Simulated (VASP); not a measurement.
Write the native input for VASP 6.6.1 that does the following.

```
Task                   : single point
Functional             : PBE
Potentials or basis    : VASP PAW PBE potentials, release 64 (Eu, Sb)
Cutoff                 : 520 eV
k mesh                 : 10 × 10 × 5
Occupations            : gaussian, width 0.05 eV
Spin                   : collinear spin, antiferromagnetic start
Starting moments       : [6.0, -6.0, 0.0, 0.0] μB
Dipole correction      : no
Further INCAR settings : ALGO = Normal; EDIFF = 1e-07; NBANDS = 34
```

The structure of EuSb lies in POSCAR:

```
EuSb
1.0
    3.9368129865      0.0000000000      3.9368129865
    0.0000000000      3.9368129865      3.9368129865
    0.0000000000      0.0000000000      7.8736259730
Eu Sb
2 2
Direct
    0.0000000000      0.0000000000      0.0000000000
    0.0000000000      0.0000000000      0.5000000000
    0.5000000000      0.5000000000      0.7500000000
    0.5000000000      0.5000000000      0.2500000000
```

The input as run:

INCAR

```
PREC     = Accurate       # precision mode
ENCUT    = 520            # plane-wave cutoff, eV
EDIFF    = 1E-7           # SCF threshold, eV
ISMEAR   = 0              # smearing method
SIGMA    = 0.05           # smearing width, eV
LREAL    = False          # projectors in reciprocal space
LASPH    = True           # aspherical terms in the spheres
NELM     = 150            # most SCF steps
ALGO     = Normal         # electronic algorithm
ISIF     = 2              # what is computed and relaxed
LWAVE    = False          # write WAVECAR
LCHARG   = False          # write CHGCAR
ISPIN    = 2              # spin polarisation
MAGMOM   = 6 -6 0 0       # initial moments
LORBIT   = 11             # projections on sites
LMAXMIX  = 6              # l up to which the mixer works
GGA      = PE             # functional
NBANDS   = 34             # bands
```

KPOINTS

```
Automatic mesh
0
Gamma
  10 10 5
```

Potentials or basis: VASP PAW PBE potentials, release 64 (Eu, Sb).

Launch:

```sh
$ cat potpaw_PBE.64/Eu/POTCAR potpaw_PBE.64/Sb/POTCAR > POTCAR
$ mpirun -np 1 vasp_std > vasp.out
```

Results of the run:

```json
{
  "Pressure": "-0.1 GPa",
  "Band gap on the k mesh": "zero (filled and empty bands overlap)",
  "Net moment": "0.00 μB per cell",
  "Site moments": "Eu +6.54, -6.54; Sb +0.00 μB",
  "Valence electrons inside the program's atomic spheres": "Eu 14.72; Sb 2.47"
}
```

Caveat: the antiferromagnetic order is the one typed at the start, and another may lie lower; spin-orbit coupling is left out, which moves the levels of the heavy elements; semilocal functionals describe open f shells poorly, which spoils levels, moments and volumes.

Run time: 6.7 min on 1 thread of Intel(R) Xeon(R) 6975P-C (Granite Rapids) (shared host), peak memory 0.5 GiB.
